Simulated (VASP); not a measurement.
# Au (I4/mmm) in VASP: further runs

Au is run at these levels: PBE; tasks: single point, relaxation of cell and atoms.

Program: VASP 6.6.1. These are calculated values, not measurements. Logs are shortened: lines on timing, memory, paths and dates and some standing lists are left out, and cuts for length are marked.

### 1 The cell of the first run

Symmetry: I4/mmm, No. 139, tetragonal system. The conventional cell has a = 3.450 Å, b = 3.450 Å, c = 3.035 Å, α = 90.00°, β = 90.00°, γ = 90.00°. Au (site symmetry 4/mmm) has 14 Au at 2.87 to 3.45 Å within 3.8 Å.

### 2 Single point, PBE

Contents of INCAR:

```
SYSTEM = Au
  ALGO = Normal
  EDIFF = 1E-6
  ENCUT = 520
  GGA = PE
  ISIF = 2
  ISMEAR = 0
  LASPH = .True.
  LCHARG = .False.
  LREAL = .False.
  LWAVE = .False.
  NBANDS = 12
  NELM = 60
  PREC = Accurate
  SIGMA = 0.1
```

Contents of KPOINTS:

```
k-points
0
Gamma
  8 8 8
  0 0 0
```

Contents of POSCAR:

```
Au
1.0
   -1.7247740490      1.7247740490      1.5176061612
    1.7247740490     -1.7247740490      1.5176061612
    1.7247740490      1.7247740490     -1.5176061612
Au
1
Direct
    0.0000000000      0.0000000000      0.0000000000
```

Potentials or basis: VASP PAW PBE potentials, release 64 (Au).

Started as:

```sh
$ cat potpaw_PBE.64/Au/POTCAR > POTCAR
$ mpirun -np 1 vasp_std > vasp.out
```

OUTCAR:

```text
SYSTEM = Au
   EDIFF = 1E-6
   ENCUT = 520
   GGA = PE
   ISIF = 2
   ISMEAR = 0
   LASPH = .True.
   LREAL = .False.
   NELM = 60
   PREC = Accurate

 ion  position               nearest neighbor table
   1  0.000  0.000  0.000-

  LATTYP: Found a body centered tetragonal cell.
 ALAT       =     3.4495480980
 C/A-ratio  =     0.8798869406

  Lattice vectors:

 A1 = (  -1.7247740490,   1.7247740490,   1.5176061612)
 A2 = (   1.7247740490,  -1.7247740490,   1.5176061612)
 A3 = (   1.7247740490,   1.7247740490,  -1.5176061612)

Analysis of symmetry for initial positions (statically):
=====================================================================
 Subroutine PRICEL returns:
 Original cell was already a primitive cell.

 Routine SETGRP: Setting up the symmetry group for a
 body centered tetragonal supercell.

 Subroutine GETGRP returns: Found 16 space group operations
 (whereof 16 operations were pure point group operations)
 out of a pool of 16 trial point group operations.

The static configuration has the point symmetry D_4h.

Analysis of symmetry for dynamics (positions and initial velocities):
=====================================================================
 Subroutine PRICEL returns:
 Original cell was already a primitive cell.

 Routine SETGRP: Setting up the symmetry group for a
 body centered tetragonal supercell.

 Subroutine GETGRP returns: Found 16 space group operations
 (whereof 16 operations were pure point group operations)
 out of a pool of 16 trial point group operations.

The dynamic configuration has the point symmetry D_4h.

 Subroutine INISYM returns: Found 16 space group operations
 (whereof 16 operations are pure point group operations),
 and found     1 'primitive' translations

----------------------------------------------------------------------------------------

                                     Primitive cell

  volume of cell :      18.0586

  direct lattice vectors                    reciprocal lattice vectors
    -1.724774049  1.724774049  1.517606161     0.000000000  0.289893044  0.329466243
     1.724774049 -1.724774049  1.517606161     0.289893044  0.000000000  0.329466243
     1.724774049  1.724774049 -1.517606161     0.289893044  0.289893044  0.000000000

  length of vectors
     2.872772093  2.872772093  2.872772093     0.438846194  0.438846194  0.409970675

  position of ions in fractional coordinates (direct lattice)
     0.000000000  0.000000000  0.000000000

  ion indices of the primitive-cell ions
   primitive index   ion index
                 1           1

----------------------------------------------------------------------------------------

 KPOINTS: k-points

Automatic generation of k-mesh.
 Grid dimensions read from file:
 generate k-points for:    8    8    8

 Generating k-lattice:

  Cartesian coordinates                     Fractional coordinates (reciprocal lattice)
     0.000000000  0.036236631  0.041183280     0.125000000  0.000000000 -0.000000000
     0.036236631  0.000000000  0.041183280     0.000000000  0.125000000 -0.000000000
     0.036236631  0.036236631  0.000000000     0.000000000  0.000000000  0.125000000

  Length of vectors
     0.054855774  0.054855774  0.051246334

  Shift w.r.t. Gamma in fractional coordinates (k-lattice)
     0.000000000  0.000000000  0.000000000

 Subroutine IBZKPT returns following result:
 ===========================================

 Found     59 irreducible k-points:

 Following reciprocal coordinates:
            Coordinates               Weight
  0.000000  0.000000  0.000000      1.000000
  0.125000  0.000000  0.000000      8.000000
  0.250000  0.000000  0.000000      8.000000
  0.375000 -0.000000  0.000000      8.000000
  0.500000  0.000000  0.000000      4.000000
  0.125000  0.125000  0.000000      8.000000
[... 16 lines left out ...]
  0.250000  0.125000  0.125000     16.000000
  0.375000  0.125000  0.125000      8.000000
 [... further k-points ...]
   k-points           NKPTS =     59   k-points in BZ     NKDIM =     59   number of bands    NBANDS=     12
   number of dos      NEDOS =    301   number of ions     NIONS =      1
   total plane-waves  NPLWV =  13824
   dimension x,y,z NGX =    24 NGY =   24 NGZ =   24
   dimension x,y,z NGXF=    48 NGYF=   48 NGZF=   48
   ions per type =               1
   NGX,Y,Z   is equivalent  to a cutoff of  13.89, 13.89, 13.89 a.u.
   NGXF,Y,Z  is equivalent  to a cutoff of  27.78, 27.78, 27.78 a.u.
 SYSTEM =  Au
   PREC   = accura    normal or accurate (medium, high low for compatibility)
   ISTART =      0    job   : 0-new  1-cont  2-samecut
   ICHARG =      2    charge: 1-file 2-atom 10-const
   ISPIN  =      1    spin polarized calculation?
   LNONCOLLINEAR =      F non collinear calculations
   LSORBIT =      F    spin-orbit coupling
   LASPH  =      T    aspherical Exc in radial PAW
   ENCUT  =  520.0 eV  38.22 Ry    6.18 a.u.   5.34  5.34  5.34*2*pi/ulx,y,z
   NELM   =     60;   NELMIN=  2; NELMDL= -5     # of ELM steps
   EDIFF  = 0.1E-05   stopping-criterion for ELM
   LREAL  =      F    real-space projection
   EDIFFG = 0.1E-04   stopping-criterion for IOM
   NSW    =      0    number of steps for IOM
   IBRION =     -1    ionic relax: 0-MD 1-quasi-New 2-CG
   NFREE  =      0    steps in history (QN), initial steepest desc. (CG)
   ISIF   =      2    stress and relaxation
   ISYM   =      2    0-nonsym 1-usesym 2-fastsym
   POTIM  = 0.5000    time-step for ionic-motion
   TEBEG  =    0.0;   TEEND  =   0.0 temperature during run
   PSTRESS=    0.0 pullay stress
   NELECT =      11.0000    total number of electrons
   NUPDOWN=      -1.0000    fix difference up-down
   EMIN   =  10.00;   EMAX   =-10.00  energy-range for DOS
   EFERMI =   0.00;   METHOD = LEGACY
   ISMEAR =     0;   SIGMA  =   0.10  broadening in eV -4-tet -1-fermi 0-gaus
   EFERMI_NEDOS =   21; number of points for ismear=-14 and -15
   IALGO  =     38    algorithm
   IMIX   =      4    mixing-type and parameters
     AMIX     =   0.40;   BMIX     =  1.00
     AMIX_MAG =   1.60;   BMIX_MAG =  1.00
  volume/ion in A,a.u.               =      18.06       121.87
  Fermi-wavevector in a.u.,A,eV,Ry     =   1.387750  2.622467 26.202780  1.925850
  Thomas-Fermi vector in A             =   2.511941
   LORBIT       =      0    0 simple, 1 ext, 2 COOP (PROOUT), +10 PAW based schemes
   GGA     = PE    functional components
   LHFCALC =     F    Hartree Fock is set to
   AEXX    =    0.0000 exact exchange contribution
   IVDW    =     0    specifies the selected vdW correction
   LEPSILON=     F    determine dielectric tensor
   LRPA    =     F    only Hartree local field effects (RPA)
 non-spin polarized calculation
 Gauss-broadening in eV      SIGMA  =   0.10
  energy-cutoff  :      520.00
  volume of cell :       18.06
 maximum number of plane-waves:       505
 NGX is ok and might be reduce to    24
   NGX = 11   NGY = 11   NGZ = 11

 number of electron      11.0000000 magnetization

 Free energy of the ion-electron system (eV)
  ---------------------------------------------------
  ext. energy  EPLUGINS =         0.00000000
  ---------------------------------------------------
  free energy    TOTEN  =        -3.17756924 eV

  energy without entropy =       -3.17302524  energy(sigma->0) =       -3.17529724

 E-fermi :   8.6976     XC(G=0): -12.3722

 val. band max:        8.6513069310   @ k =   0.5000   0.2500   0.1250
 cond. band min:       8.7089715547   @ k =   0.2500   0.1250   0.1250
 fundamental gap:      0.0576646237
 Fermi energy:         8.6975992200

 k-point     1 :       0.0000    0.0000    0.0000
  band No.  band energies     occupation
      1      -0.7166      2.00000
      2       3.5003      2.00000
      3       4.3301      2.00000
      4       4.3301      2.00000
      5       5.0988      2.00000
      6       6.0906      2.00000
      7      24.2056      0.00000
      8      24.2056      0.00000
      9      26.8036      0.00000
     10      30.8614      0.00000
     11      30.8614      0.00000
     12      32.4344      0.00000

 k-point     2 :       0.1250    0.0000    0.0000
  band No.  band energies     occupation
      1      -0.1492      2.00000
      2       3.5610      2.00000
      3       4.2640      2.00000
      4       4.4408      2.00000
      5       5.2140      2.00000
      6       5.9290      2.00000
      7      24.3726      0.00000
      8      24.8561      0.00000
      9      25.5403      0.00000
     10      28.7527      0.00000
     11      29.2850      0.00000
     12      30.3671      0.00000

 k-point     3 :       0.2500    0.0000    0.0000
  band No.  band energies     occupation
      1       1.2259      2.00000
      2       3.2824      2.00000
      3       4.2508      2.00000
      4       5.2730      2.00000
      5       5.6331      2.00000
      6       5.7123      2.00000
      7      21.0719      0.00000
      8      23.1612      0.00000
      9      25.2368      0.00000
     10      27.2466      0.00000
     11      27.5399      0.00000
     12      30.4157      0.00000

 k-point     4 :       0.3750   -0.0000    0.0000
  band No.  band energies     occupation
      1       1.8832      2.00000
      2       2.9052      2.00000
      3       5.5214      2.00000
      4       5.9950      2.00000
      5       6.2335      2.00000
      6       6.4674      2.00000
      7      15.7365      0.00000
      8      21.1454      0.00000
      9      22.4615      0.00000
     10      27.9795      0.00000
     11      28.7866      0.00000
     12      31.6896      0.00000

 k-point     5 :       0.5000    0.0000    0.0000
  band No.  band energies     occupation
      1       1.8457      2.00000
      2       2.7504      2.00000
      3       5.5443      2.00000
      4       6.4348      2.00000
      5       7.0756      2.00000
      6       8.4552      1.99939
      7      12.2106      0.00000
      8      20.3587      0.00000
      9      21.1983      0.00000
     10      28.4080      0.00000
     11      29.5584      0.00000
     12      31.0808      0.00000
[... 228 lines left out ...]
      1       1.6752      2.00000
      2       3.6270      2.00000
      3       4.9008      2.00000
      4       5.6429      2.00000
      5       7.0039      2.00000
      6       7.7157      2.00000
      7      11.1242      0.00000
      8      22.2107      0.00000
      9      24.1477      0.00000
     10      29.2187      0.00000
     11      31.3542      0.00000
     12      32.2963      0.00000

 k-point    22 :       0.1250    0.1250    0.1250
  band No.  band energies     occupation
      1       1.9861      2.00000
      2       3.2182      2.00000
      3       3.6270      2.00000
      4       5.4809      2.00000
      5       5.7505      2.00000
      6       6.6867      2.00000
      7      19.1459      0.00000
      8      21.6838      0.00000
      9      21.8823      0.00000
     10      27.4949      0.00000
     11      32.7656      0.00000
     12      33.3471      0.00000

 k-point    23 :       0.2500    0.1250    0.1250
  band No.  band energies     occupation
      1       2.6112      2.00000
      2       3.0383      2.00000
      3       4.1872      2.00000
      4       5.6810      2.00000
      5       6.0939      2.00000
      6       8.7090      0.87223
      7      15.5051      0.00000
      8      18.8712      0.00000
      9      19.8650      0.00000
     10      29.1754      0.00000
     11      32.0381      0.00000
     12      33.3967      0.00000

 k-point    24 :       0.3750    0.1250    0.1250
  band No.  band energies     occupation
      1       2.5196      2.00000
      2       2.8923      2.00000
      3       5.1068      2.00000
      4       5.6506      2.00000
      5       6.3411      2.00000
      6      11.3228      0.00000
      7      11.9013      0.00000
      8      18.0908      0.00000
      9      18.9975      0.00000
     10      29.7059      0.00000
     11      31.9667      0.00000
     12      32.9469      0.00000

 [... further k-points ...]

------------------------ aborting loop because EDIFF is reached ----------------------------------------

  FORCE on cell =-STRESS in cart. coord.  units (eV):
  Direction    XX          YY          ZZ          XY          YZ          ZX
  --------------------------------------------------------------------------------------
  -------------------------------------------------------------------------------------
  Total       -0.0266625     -0.0266625     -0.0337894      0.0000000      0.0000000      0.0000000
  in kB       -2.3655257     -2.3655257     -2.9978372      0.0000000      0.0000000      0.0000000
  external PRESSURE =      -2.5762962 kB  Pullay stress =       0.0000000 kB

 VOLUME and BASIS-vectors are now :
 -----------------------------------------------------------------------------
  energy-cutoff  :      520.00
  volume of cell :       18.06
      direct lattice vectors                 reciprocal lattice vectors
    -1.724774049  1.724774049  1.517606161     0.000000000  0.289893044  0.329466243
     1.724774049 -1.724774049  1.517606161     0.289893044  0.000000000  0.329466243
     1.724774049  1.724774049 -1.517606161     0.289893044  0.289893044  0.000000000

 POSITION                                       TOTAL-FORCE (eV/Angst)
 -----------------------------------------------------------------------------------
      0.00000      0.00000      0.00000        -0.000000      0.000000     -0.000000
 -----------------------------------------------------------------------------------
    total drift:                               -0.000000      0.000000      0.000000

  FREE ENERGIE OF THE ION-ELECTRON SYSTEM (eV)
  ---------------------------------------------------
  free  energy   TOTEN  =        -3.1775692355 eV

  energy  without entropy=       -3.1730252434  energy(sigma->0) =       -3.17529724
```

Run time: 8.2 s. Hardware: 1 thread of Intel Xeon Platinum 8259CL at 2.50GHz (Skylake/Cascade Lake), shared host; peak memory 0.14 GiB.

What came out:

| Quantity | Value |
| --- | --- |
| Free energy | -3.1776 eV |
| Pressure | -0.3 GPa |
| Band gap on the k mesh | zero (an odd number of electrons rules out a gap without spin polarisation) |

Levels at points of the mesh, in eV from the Fermi level:
```tsv
k point	band 4	band 5	band 6	band 7	band 8	band 9
(0.00, 0.00, 0.00)	-4.37	-3.60	-2.61	15.51	15.51	18.11
(0.50, 0.00, 0.00)	-2.26	-1.62	-0.24	3.51	11.66	12.50
(0.50, 0.50, 0.00)	-3.05	-1.69	-0.98	2.43	13.51	15.45
(0.50, 0.50, 0.50)	-1.99	-1.76	4.95	4.95	8.37	8.69
```

Caveat: spin-orbit coupling is left out, which moves the levels of the heavy elements.

### 3 Relaxation of cell and atoms, PBE

This run uses another cell than the first one, of 30.96 Å³/atom.

Contents of INCAR:

```
PREC = Accurate ; ENCUT = 600
EDIFF = 1E-6 ; ISMEAR = 0
SIGMA = 0.1 ; LREAL = False
LASPH = True ; NELM = 100
ALGO = Normal ; ISIF = 3
LWAVE = False ; LCHARG = False
GGA = PE ; IBRION = 2
NSW = 80 ; EDIFFG = -0.05
```

Contents of KPOINTS:

```
Automatic mesh
0
Gamma
  8 8 8
```

Contents of POSCAR:

```
Au
1.0
   -2.0233399445      2.0233399445      1.8906493435
    2.0233399445     -2.0233399445      1.8906493435
    2.0233399445      2.0233399445     -1.8906493435
Au
1
Direct
    0.0000000000      0.0000000000      0.0000000000
```

Potentials or basis: VASP PAW PBE potentials, release 64 (Au).

Started as:

```sh
$ cat potpaw_PBE.64/Au/POTCAR > POTCAR
$ mpirun -np 1 vasp_std > vasp.out
```

It took 58 s on 1 thread of Intel Xeon Platinum 8259CL at 2.50GHz (Skylake/Cascade Lake), shared host; peak memory 0.19 GiB.

The run converged. Its results:

| Item | Value |
| --- | --- |
| Free energy | -3.1783 eV |
| Relaxed volume | 18.07 Å³/atom |
| Relaxed cell | a = 2.873 Å, b = 2.873 Å, c = 2.873 Å, α = 106.27°, β = 106.27°, γ = 116.08° |
| Space group after relaxing (to 0.1 Å) | I4/mmm (No. 139) |
| Energy gained by relaxing | 1099.5 meV/atom |
| Ionic steps | 6 |
| Pressure after relaxing | -0.3 GPa |
| Band gap on the k mesh | zero (an odd number of electrons rules out a gap without spin polarisation) |

Stress tensor (GPa, compression positive):
```
-0.21  0.00  0.00
 0.00 -0.21  0.00
 0.00  0.00 -0.43
```

Step by step:
| step | energy change (eV) | largest force (eV/Å) | pressure (GPa) | volume (Å³) |
| --- | --- | --- | --- | --- |
| 1 | 0.0000 | 0.0000 | -13.92 | 30.96 |
| 2 | -0.9953 | 0.0000 | -11.27 | 20.40 |
| 3 | -1.0955 | 0.0000 | 1.02 | 17.88 |
| 4 | -1.0956 | 0.0000 | -0.67 | 18.10 |
| 5 | -1.0975 | 0.0000 | -0.59 | 18.09 |
| 6 | -1.0995 | 0.0000 | -0.28 | 18.07 |

Final structure:
```
CELL_PARAMETERS angstrom
-1.72363 1.72363 1.52071
1.72363 -1.72363 1.52071
1.72363 1.72363 -1.52071
ATOMIC_POSITIONS crystal
Au 0.00000 0.00000 0.00000
```

Levels at points of the mesh, in eV from the Fermi level:
| k point | band 4 | band 5 | band 6 | band 7 | band 8 | band 9 |
| --- | --- | --- | --- | --- | --- | --- |
| (0.00, 0.00, 0.00) | -4.38 | -3.58 | -2.61 | 15.53 | 15.53 | 18.06 |
| (0.50, 0.00, 0.00) | -2.28 | -1.62 | -0.25 | 3.50 | 11.67 | 12.51 |
| (0.50, 0.50, 0.00) | -3.05 | -1.69 | -0.97 | 2.44 | 13.48 | 15.40 |
| (0.50, 0.50, 0.50) | -1.99 | -1.76 | 4.97 | 4.97 | 8.38 | 8.63 |

Caveat: the volume moved by over 15 % at a fixed basis, so the end points are rough; spin-orbit coupling is left out, which moves the levels of the heavy elements.
